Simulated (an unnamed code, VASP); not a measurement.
# Pb2SeS: VASP beside the unnamed code

```
Pb S Se
1.0
     4.24892    0.00000    0.00000
     0.00000    4.24892    0.00000
     0.00000    0.00000   24.42989
Pb S Se
8 4 4
Cartesian
  0.0000 0.0000 0.0375
  2.1245 2.1245 3.0064
  0.0000 0.0000 6.0070
  2.1245 2.1245 8.9759
  0.0000 0.0000 12.0122
  2.1245 2.1245 15.1836
  0.0000 0.0000 18.2596
  2.1245 2.1245 21.4310
  2.1245 2.1245 0.0098
  0.0000 0.0000 3.0215
  2.1245 2.1245 5.9918
  0.0000 0.0000 9.0035
  2.1245 2.1245 12.0597
  0.0000 0.0000 15.1533
  2.1245 2.1245 18.2899
  0.0000 0.0000 21.3835
```

Alike in both runs: functional PBE; k mesh 6 × 6 × 1; occupations gaussian, width 0.03 eV; no spin polarisation.

The unnamed code relaxed the structure, and its values are those at the end. VASP's run is a single point on that final structure, the one shown.

|  | VASP | unnamed code |
| --- | --- | --- |
| version | VASP 6.6.1 | unnamed code |
| potentials or method | VASP PAW PBE potentials, release 64 (Pb_d, S, Se) | scalar-relativistic, plane waves, PAW |
| plane-wave cutoff (eV) | 400 | 420 |
| valence electrons in the cell | 160 | 200 |

|  | VASP | unnamed code | unnamed code less VASP |
| --- | --- | --- | --- |
| gap on the k mesh at the Fermi level (eV) | 0.28 | 0.28 | +0.003 |
| least direct gap on the mesh (eV) | 0.28 | 0.28 | +0.003 |
| rms of the force components (eV/Å) | 0.004 | 0.004 | -0.0001 |

VASP's potentials hold 160 valence electrons a cell and the unnamed code's 200, so a difference there can come from the potentials and not from the codes.

Spin-orbit coupling is off throughout.

Cost of the runs:

- unnamed code: 39 s of wall time on 4 threads of an Intel Xeon Platinum 8375C (Ice Lake), started by `dft run input.yaml --threads 4 --pin off --max-ram 10240MiB --backend cpu --events-out ev --progress --plain --runs-dir out`.

Each run was timed once on a host shared with other jobs, which can slow it. The unnamed code's time covers its whole relaxation, of 4 steps. The unnamed code was a development build.
